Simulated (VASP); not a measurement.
# W3Cl (P-6m2) in VASP: single point with PBE

Aim: the single point of W3Cl with PBE.

Everything below comes from runs of VASP 6.6.1. Logs are shortened: lines on timing, memory, paths and dates and some standing lists are left out, and cuts for length are marked.

**1. The cell of the first run**

Symmetry: P-6m2, No. 187, hexagonal system. Conventional cell: a = 2.853 Å, b = 2.853 Å, c = 9.142 Å, α = 90.00°, β = 90.00°, γ = 120.00°. Within 3.8 Å of W (site symmetry -6m2) lie 12 W at 2.85 to 2.88 Å. Within 3.6 Å of W (site symmetry 3m) lie 3 Cl at 2.76 Å and 9 W at 2.85 to 2.88 Å. Within 3.6 Å of Cl (site symmetry -6m2) lie 6 W at 2.76 Å and 6 Cl at 2.85 Å.

The cell was generated, and may not be a known phase.

**2. Single point, PBE**

INCAR reads:

```
PREC = Accurate
ENCUT = 500
EDIFF = 1E-6
ISMEAR = 0
SIGMA = 0.2
LREAL = False
LASPH = True
NELM = 120
ALGO = Normal
ISIF = 2
LWAVE = False
LCHARG = True
GGA = PE
LELF = True
LVHAR = True
NBANDS = 32
GGA_COMPAT = False
```

KPOINTS reads:

```
regular mesh
0
Gamma
  8 8 2
```

POSCAR reads:

```
W3Cl
1.0
    2.8527158145      0.0000000000      0.0000000000
   -1.4263579073      2.4705243652      0.0000000000
    0.0000000000      0.0000000000      9.1417031951
W Cl
3 1
Direct
    0.6666666667      0.3333333333      0.5000000000
    0.3333333333      0.6666666667      0.2417819676
    0.3333333333      0.6666666667      0.7582180324
    0.6666666667      0.3333333333      0.0000000000
```

Potentials or basis: VASP PAW PBE potentials, release 64 (W_sv, Cl).

Launch:

```console
cat potpaw_PBE.64/W_sv/POTCAR potpaw_PBE.64/Cl/POTCAR > POTCAR
mpirun -np 1 vasp_std > vasp.out
```

OUTCAR:

```text
PREC = Accurate
   ENCUT = 500
   EDIFF = 1E-6
   ISMEAR = 0
   LREAL = False
   LASPH = True
   NELM = 120
   ISIF = 2
   GGA = PE

 ion  position               nearest neighbor table
   1  0.667  0.333  0.500-   2 2.88   3 2.88   2 2.88   3 2.88   2 2.88   3 2.88
   2  0.333  0.667  0.242-   4 2.76   4 2.76   4 2.76   1 2.88   1 2.88   1 2.88
   3  0.333  0.667  0.758-   4 2.76   4 2.76   4 2.76   1 2.88   1 2.88   1 2.88
   4  0.667  0.333  0.000-   2 2.76   3 2.76   2 2.76   3 2.76   2 2.76   3 2.76

  LATTYP: Found a hexagonal cell.
 ALAT       =     2.8527158145
 C/A-ratio  =     3.2045614739

  Lattice vectors:

 A1 = (   2.8527158145,   0.0000000000,   0.0000000000)
 A2 = (  -1.4263579073,   2.4705243652,   0.0000000000)
 A3 = (   0.0000000000,   0.0000000000,   9.1417031951)

Analysis of symmetry for initial positions (statically):
=====================================================================
 Subroutine PRICEL returns:
 Original cell was already a primitive cell.

 Routine SETGRP: Setting up the symmetry group for a
 hexagonal supercell.

 Subroutine GETGRP returns: Found 12 space group operations
 (whereof 12 operations were pure point group operations)
 out of a pool of 24 trial point group operations.

The static configuration has the point symmetry D_3h.

Analysis of symmetry for dynamics (positions and initial velocities):
=====================================================================
 Subroutine PRICEL returns:
 Original cell was already a primitive cell.

 Routine SETGRP: Setting up the symmetry group for a
 hexagonal supercell.

 Subroutine GETGRP returns: Found 12 space group operations
 (whereof 12 operations were pure point group operations)
 out of a pool of 24 trial point group operations.

The dynamic configuration has the point symmetry D_3h.

 Subroutine INISYM returns: Found 12 space group operations
 (whereof 12 operations are pure point group operations),
 and found     1 'primitive' translations

----------------------------------------------------------------------------------------

                                     Primitive cell

  volume of cell :      64.4280

  direct lattice vectors                    reciprocal lattice vectors
     2.852715814  0.000000000  0.000000000     0.350543154  0.202386185  0.000000000
    -1.426357907  2.470524365  0.000000000     0.000000000  0.404772369  0.000000000
     0.000000000  0.000000000  9.141703195     0.000000000  0.000000000  0.109388806

  length of vectors
     2.852715814  2.852715815  9.141703195     0.404772369  0.404772369  0.109388806

  position of ions in fractional coordinates (direct lattice)
     0.666666667  0.333333333  0.500000000
     0.333333333  0.666666667  0.241781968
     0.333333333  0.666666667  0.758218032
     0.666666667  0.333333333  0.000000000

  ion indices of the primitive-cell ions
   primitive index   ion index
                 1           1
                 2           2
                 3           3
                 4           4

----------------------------------------------------------------------------------------

 KPOINTS: regular mesh

Automatic generation of k-mesh.
 Grid dimensions read from file:
 generate k-points for:    8    8    2

 Generating k-lattice:

  Cartesian coordinates                     Fractional coordinates (reciprocal lattice)
     0.043817894  0.025298273  0.000000000     0.125000000  0.000000000  0.000000000
     0.000000000  0.050596546  0.000000000     0.000000000  0.125000000  0.000000000
     0.000000000  0.000000000  0.054694403     0.000000000  0.000000000  0.500000000

  Length of vectors
     0.050596546  0.050596546  0.054694403

  Shift w.r.t. Gamma in fractional coordinates (k-lattice)
     0.000000000  0.000000000  0.000000000

 Subroutine IBZKPT returns following result:
 ===========================================

 Found     20 irreducible k-points:

 Following reciprocal coordinates:
            Coordinates               Weight
  0.000000  0.000000  0.000000      1.000000
  0.125000  0.000000  0.000000      6.000000
  0.250000  0.000000  0.000000      6.000000
  0.375000  0.000000  0.000000      6.000000
  0.500000  0.000000  0.000000      3.000000
  0.125000  0.125000  0.000000      6.000000
[... 12 lines left out ...]
  0.250000  0.250000  0.500000      6.000000
  0.375000  0.250000  0.500000      6.000000
   k-points           NKPTS =     20   k-points in BZ     NKDIM =     20   number of bands    NBANDS=     32
   number of dos      NEDOS =    301   number of ions     NIONS =      4
   total plane-waves  NPLWV =  40320
   dimension x,y,z NGX =    24 NGY =   24 NGZ =   70
   dimension x,y,z NGXF=    48 NGYF=   48 NGZF=  140
   ions per type =               3   1
   NGX,Y,Z   is equivalent  to a cutoff of  13.99, 13.99, 12.73 a.u.
   NGXF,Y,Z  is equivalent  to a cutoff of  27.97, 27.97, 25.46 a.u.
 SYSTEM =  unknown system
   PREC   = accura    normal or accurate (medium, high low for compatibility)
   ISTART =      0    job   : 0-new  1-cont  2-samecut
   ICHARG =      2    charge: 1-file 2-atom 10-const
   ISPIN  =      1    spin polarized calculation?
   LNONCOLLINEAR =      F non collinear calculations
   LSORBIT =      F    spin-orbit coupling
   LASPH  =      T    aspherical Exc in radial PAW
   ENCUT  =  500.0 eV  36.75 Ry    6.06 a.u.   5.20  5.20 16.67*2*pi/ulx,y,z
   NELM   =    120;   NELMIN=  2; NELMDL= -5     # of ELM steps
   EDIFF  = 0.1E-05   stopping-criterion for ELM
   LREAL  =      F    real-space projection
   EDIFFG = 0.1E-04   stopping-criterion for IOM
   NSW    =      0    number of steps for IOM
   IBRION =     -1    ionic relax: 0-MD 1-quasi-New 2-CG
   NFREE  =      0    steps in history (QN), initial steepest desc. (CG)
   ISIF   =      2    stress and relaxation
   ISYM   =      2    0-nonsym 1-usesym 2-fastsym
   POTIM  = 0.5000    time-step for ionic-motion
   TEBEG  =    0.0;   TEEND  =   0.0 temperature during run
   PSTRESS=    0.0 pullay stress
   NELECT =      49.0000    total number of electrons
   NUPDOWN=      -1.0000    fix difference up-down
   EMIN   =  10.00;   EMAX   =-10.00  energy-range for DOS
   EFERMI =   0.00;   METHOD = LEGACY
   ISMEAR =     0;   SIGMA  =   0.20  broadening in eV -4-tet -1-fermi 0-gaus
   EFERMI_NEDOS =   21; number of points for ismear=-14 and -15
   IALGO  =     38    algorithm
   IMIX   =      4    mixing-type and parameters
     AMIX     =   0.40;   BMIX     =  1.00
     AMIX_MAG =   1.60;   BMIX_MAG =  1.00
  volume/ion in A,a.u.               =      16.11       108.70
  Fermi-wavevector in a.u.,A,eV,Ry     =   1.494337  2.823888 30.382403  2.233044
  Thomas-Fermi vector in A             =   2.606623
   LORBIT       =      0    0 simple, 1 ext, 2 COOP (PROOUT), +10 PAW based schemes
   GGA     = PE    functional components
   LHFCALC =     F    Hartree Fock is set to
   AEXX    =    0.0000 exact exchange contribution
   IVDW    =     0    specifies the selected vdW correction
   LEPSILON=     F    determine dielectric tensor
   LRPA    =     F    only Hartree local field effects (RPA)
 non-spin polarized calculation
 Gauss-broadening in eV      SIGMA  =   0.20
  energy-cutoff  :      500.00
  volume of cell :       64.43
 maximum number of plane-waves:      1650
 NGX is ok and might be reduce to    24

 number of electron      49.0000002 magnetization

 Free energy of the ion-electron system (eV)
  ---------------------------------------------------
  ext. energy  EPLUGINS =         0.00000000
  ---------------------------------------------------
  free energy    TOTEN  =       -38.18662001 eV

  energy without entropy =      -38.10428213  energy(sigma->0) =      -38.14545107

 E-fermi :  10.2641     XC(G=0): -12.9207

 val. band max:       10.2593575407   @ k =   0.1250   0.0000   0.5000
 cond. band min:      10.2751337397   @ k =   0.0000   0.0000   0.0000
 fundamental gap:      0.0157761989
 Fermi energy:        10.2641165610

 k-point     1 :       0.0000    0.0000    0.0000
  band No.  band energies     occupation
      1     -63.7025      2.00000
      2     -63.6986      2.00000
      3     -63.4271      2.00000
      4     -28.2786      2.00000
      5     -28.0732      2.00000
      6     -27.4421      2.00000
[... 24 lines left out ...]
     31      13.2037      0.00000
     32      13.2037      0.00000

 k-point     2 :       0.1250    0.0000    0.0000
  band No.  band energies     occupation
      1     -63.6918      2.00000
      2     -63.6884      2.00000
      3     -63.4174      2.00000
      4     -28.2407      2.00000
      5     -28.0617      2.00000
      6     -27.5762      2.00000
[... 24 lines left out ...]
     31      13.2249      0.00000
     32      14.1833      0.00000

 k-point     3 :       0.2500    0.0000    0.0000
  band No.  band energies     occupation
      1     -63.6659      2.00000
      2     -63.6636      2.00000
      3     -63.3939      2.00000
      4     -28.1501      2.00000
      5     -28.0543      2.00000
      6     -27.8778      2.00000
[... 24 lines left out ...]
     31      13.3990      0.00000
     32      14.2499      0.00000

 k-point     4 :       0.3750    0.0000    0.0000
  band No.  band energies     occupation
      1     -63.6398      2.00000
      2     -63.6388      2.00000
      3     -63.3703      2.00000
      4     -28.2137      2.00000
      5     -28.1821      2.00000
      6     -28.1014      2.00000
[... 514 lines left out ...]
     31      14.3678      0.00000
     32      16.3217      0.00000

 k-point    19 :       0.2500    0.2500    0.5000
  band No.  band energies     occupation
      1     -63.6290      2.00000
      2     -63.6285      2.00000
      3     -63.3605      2.00000
      4     -28.1684      2.00000
      5     -28.1250      2.00000
      6     -28.0951      2.00000
[... 24 lines left out ...]
     31      14.3292      0.00000
     32      16.4797      0.00000

 k-point    20 :       0.3750    0.2500    0.5000
  band No.  band energies     occupation
      1     -63.6213      2.00000
      2     -63.6212      2.00000
      3     -63.3536      2.00000
      4     -28.1699      2.00000
      5     -28.1462      2.00000
      6     -28.0818      2.00000
[... 24 lines left out ...]
     31      14.4640      0.00000
     32      16.4636      0.00000

------------------------ aborting loop because EDIFF is reached ----------------------------------------

  FORCE on cell =-STRESS in cart. coord.  units (eV):
  Direction    XX          YY          ZZ          XY          YZ          ZX
  --------------------------------------------------------------------------------------
  -------------------------------------------------------------------------------------
  Total        0.3098138      0.3098138      0.0157387     -0.0000000     -0.0000000      0.0000000
  in kB        7.7043599      7.7043599      0.3913848     -0.0000000     -0.0000000      0.0000000
  external PRESSURE =       5.2667016 kB  Pullay stress =       0.0000000 kB

 VOLUME and BASIS-vectors are now :
 -----------------------------------------------------------------------------
  energy-cutoff  :      500.00
  volume of cell :       64.43
      direct lattice vectors                 reciprocal lattice vectors
     2.852715814  0.000000000  0.000000000     0.350543154  0.202386185  0.000000000
    -1.426357907  2.470524365  0.000000000     0.000000000  0.404772369  0.000000000
     0.000000000  0.000000000  9.141703195     0.000000000  0.000000000  0.109388806

 POSITION                                       TOTAL-FORCE (eV/Angst)
 -----------------------------------------------------------------------------------
      1.42636      0.82351      4.57085         0.000000      0.000000      0.000000
     -0.00000      1.64702      2.21030        -0.000000      0.000000      0.050037
     -0.00000      1.64702      6.93140         0.000000     -0.000000     -0.050037
      1.42636      0.82351      0.00000        -0.000000      0.000000      0.000000
 -----------------------------------------------------------------------------------
    total drift:                                0.000000     -0.000000     -0.000000

  FREE ENERGIE OF THE ION-ELECTRON SYSTEM (eV)
  ---------------------------------------------------
  free  energy   TOTEN  =       -38.1866200088 eV

  energy  without entropy=      -38.1042821266  energy(sigma->0) =      -38.14545107
```

It took 27 s on 1 thread of Intel Xeon 8481C, shared host; peak memory 0.2 GiB.

What came out:

| Quantity | Value |
| --- | --- |
| Free energy | -38.1866 eV |
| Pressure | 0.5 GPa |
| Largest force | 0.050 eV/Å |
| Band gap on the k mesh | zero (an odd number of electrons rules out a gap without spin polarisation) |

Forces in eV/Å, atoms in the order of the input:
```
W    0.000  0.000  0.000
W    0.000  0.000  0.050
W    0.000  0.000 -0.050
Cl   0.000  0.000  0.000
```

Stress tensor (GPa, compression positive):
```
0.77 0.00 0.00
0.00 0.77 0.00
0.00 0.00 0.04
```

Caveat: spin-orbit coupling is left out, which moves the levels of the heavy elements.
